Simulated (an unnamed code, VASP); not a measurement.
**Two plane-wave programs on AlNi**

Contents of INCAR:

```
PREC     = Accurate       # precision mode
ENCUT    = 520            # plane-wave cutoff, eV
EDIFF    = 1E-6           # SCF threshold, eV
ISMEAR   = 0              # smearing method
SIGMA    = 0.15           # smearing width, eV
LREAL    = F              # projectors in reciprocal space
LASPH    = T              # aspherical terms in the spheres
NELM     = 60             # most SCF steps
ALGO     = Fast           # electronic algorithm
ISIF     = 2              # what is computed and relaxed
LWAVE    = F              # write WAVECAR
LCHARG   = F              # write CHGCAR
GGA      = PS             # functional
NBANDS   = 14             # bands
```

Contents of KPOINTS:

```
regular mesh
0
Gamma
  16 16 16
```

POSCAR

```
AlNi
1.0
    2.0211996418     -2.0211459310      0.0000000000
    2.0211996418      2.0211459310      0.0000000000
    0.0000000000      0.0000000000      2.8688666946
Al Ni
1 1
Direct
   -0.0199414354      0.0000000000     -0.0331141214
    0.5091671398      0.5000000000      0.5152226646
```

Input for the unnamed code:

```yaml
crystal:
  lattice:
    - [2.0211996418, -2.021145931, 0.0]
    - [2.0211996418, 2.021145931, 0.0]
    - [0.0, 0.0, 2.8688666946]
  atoms:
    - { symbol: Al, position: [-0.0199414354, 0.0, -0.0331141214] }
    - { symbol: Ni, position: [0.5091671398, 0.5, 0.5152226646] }
basis:
  ecutwfc: 520.0
kpoints:
  mp_grid: { grid: [16, 16, 16] }
hamiltonian:
  xc: pbesol
  pseudopotentials: { kind: paw, paw: { folder: soft_1 } }
scf:
  occupations: { method: gaussian, width: 0.15 }
output:
  forces: true
  stress: true
  eigenvalues: true
```

Change from the starting cell: mode 4 frozen in at -0.057 Å and mode 6 at -0.095 Å (largest displacements).

Alike in both runs: task single point; functional PBEsol; k mesh 16 × 16 × 16; occupations gaussian, width 0.15 eV; no spin polarisation.

|  | VASP | unnamed code |
| --- | --- | --- |
| version | VASP 6.6.1 | unnamed code |
| potentials or method | VASP PAW PBE potentials, release 64 (Al, Ni) | scalar-relativistic, plane waves, PAW |
| plane-wave cutoff (eV) | 520 | 520 |
| valence electrons in the cell | 13 | 21 |

```tsv
	VASP	unnamed code	unnamed code less VASP
gap on the k mesh at the Fermi level (eV)	none	none	-
pressure (GPa)	2.2	1.8	-0.34
traceless stress, the component that is largest in VASP (GPa)	-1.25	-1.24	+0.013
rms of the force components (eV/Å)	0.605	0.600	-0.0048
```

VASP's potentials were made for PBE, not for PBEsol, and the unnamed code warns of the same on its side. Atom by atom the forces differ by 0.005 eV/Å (rms over components). A gap of «none» marks a metal or a gap that the smearing closes. VASP's potentials hold 13 valence electrons a cell and the unnamed code's 21, so a difference there can come from the potentials and not from the codes. The unnamed code's warnings: near symmetry operations not taken.

How long it took:

- unnamed code: 12 s of wall time on 4 threads of an Intel Xeon 6975P-C (Granite Rapids), started by `dft run input.yaml --threads 4 --pin off --max-ram 8192MiB --backend cpu --events-out ev --progress --plain --runs-dir out`.

Each time is that of a single run on a host shared with other jobs, which can slow it. A run may also have computed things that aren't shown. The unnamed code was a development build.
